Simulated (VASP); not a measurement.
Runs of VASP 6.6.1 on Zr. The structure is that of space group P6/mmm (No. 191), or close to it. The cells are those of the table. This isn't the form of Zr at room conditions, which is hcp.

```tsv
cell	k mesh	gap on the mesh (eV)	pressure (GPa)
a = 4.836, b = 4.836, c = 3.013 Å, angles 90.0, 90.0, 120.0°, 3 atoms	8 × 8 × 11	none	15.2
a = 5.113, b = 5.113, c = 3.186 Å, angles 90.0, 90.0, 120.0°, 3 atoms	8 × 8 × 11	none	(a)
a = 4.979, b = 4.979, c = 3.102 Å, angles 90.0, 90.0, 120.0°, 3 atoms	8 × 8 × 11	none	4.2
a = 5.047, b = 5.047, c = 3.145 Å, angles 90.0, 90.0, 120.0°, 3 atoms	8 × 8 × 11	none	0.0
a = 5.241, b = 5.241, c = 3.266 Å, angles 90.0, 90.0, 120.0°, 3 atoms	8 × 8 × 11	none	-8.8
a = 5.047, b = 5.047, c = 3.145 Å, angles 90.0, 90.0, 120.0°, 3 atoms	7 × 7 × 10	none	0.0
a = 5.047, b = 5.047, c = 3.145 Å, angles 90.0, 90.0, 120.0°, 3 atoms	10 × 10 × 13	none	0.0
a = 4.909, b = 4.909, c = 3.058 Å, angles 90.0, 90.0, 120.0°, 3 atoms	8 × 8 × 11	none	(b)
```

Alike in all rows: task single point; level PBE; potentials or basis VASP PAW PBE potentials, release 64 (Zr_sv); no spin polarisation; cutoff (eV) 520; smearing fermi-dirac 0.1 eV.

Question: Fill in the values left out.

Answer: (a) -3.4; (b) 9.2.

Caveats: the cell stands under pressure (at least some runs); the cell stands under tension (at least some runs).

A k mesh can miss the band edges, and the runs leave out spin-orbit coupling on Zr.

A gap of «none» marks levels without a gap at the run's occupations.

Timing: 8 timed runs behind this (PBE single point; inputs of 3 atoms) needed 56 s to 2 min of wall time each (median 75 s), on one MPI rank of Intel Xeon 8481C. Launch command: `mpirun -np 1 vasp_std > vasp.out`. The hosts were shared, so the times are rough.
